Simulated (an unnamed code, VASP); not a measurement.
**One calculation of SbS, two programs**

```
CELL_PARAMETERS angstrom
3.86944 0.00000 0.00000
0.05082 5.00763 0.00000
0.37268 1.09611 10.29758
ATOMIC_POSITIONS crystal
Sb 0.26907 0.80763 0.42131
Sb 0.73093 0.19237 0.57869
S 0.76149 0.42451 0.36166
S 0.23851 0.57549 0.63834
```

Alike in both runs: task single point; functional PBE; k mesh 12 × 8 × 4; occupations gaussian, width 0.1 eV; no spin polarisation.

|  | VASP | unnamed code |
| --- | --- | --- |
| version | VASP 6.6.1 | unnamed code |
| potentials or method | VASP PAW PBE potentials, release 64 (Sb, S), cutoff 520 eV | scalar-relativistic, plane waves, PAW |
| valence electrons in the cell | 22 | 42 |

```csv
,VASP,unnamed code,unnamed code less VASP
gap on the k mesh at the Fermi level (eV),none,none,-
rms of the force components (eV/Å),0.056,0.056,-0.0003
```

Atom by atom the forces differ by 0.004 eV/Å (rms over components). A gap of «none» marks a metal or a gap that the smearing closes. VASP's potentials hold 22 valence electrons a cell and the unnamed code's 42, so a difference there can come from the potentials and not from the codes. The unnamed code's warnings: xc potential rough in thin density.

Spin-orbit coupling is off throughout.

How long it took:

|  | VASP | unnamed code |
| --- | --- | --- |
| wall time | not given | 167 s |
| run on | 1 core | 1 thread |
| processor | Intel Xeon 6975P-C (Granite Rapids) | not recorded |
| launch command | `mpirun -np 1 vasp_std > vasp.out` | `dft run input.yaml --threads 1 --pin off --max-ram 1331MiB --backend cpu --events-out ev --progress --plain --runs-dir out` |

Each run was timed once on a shared host, so it is rough. A run may also have computed things that aren't shown. The unnamed code was a development build.
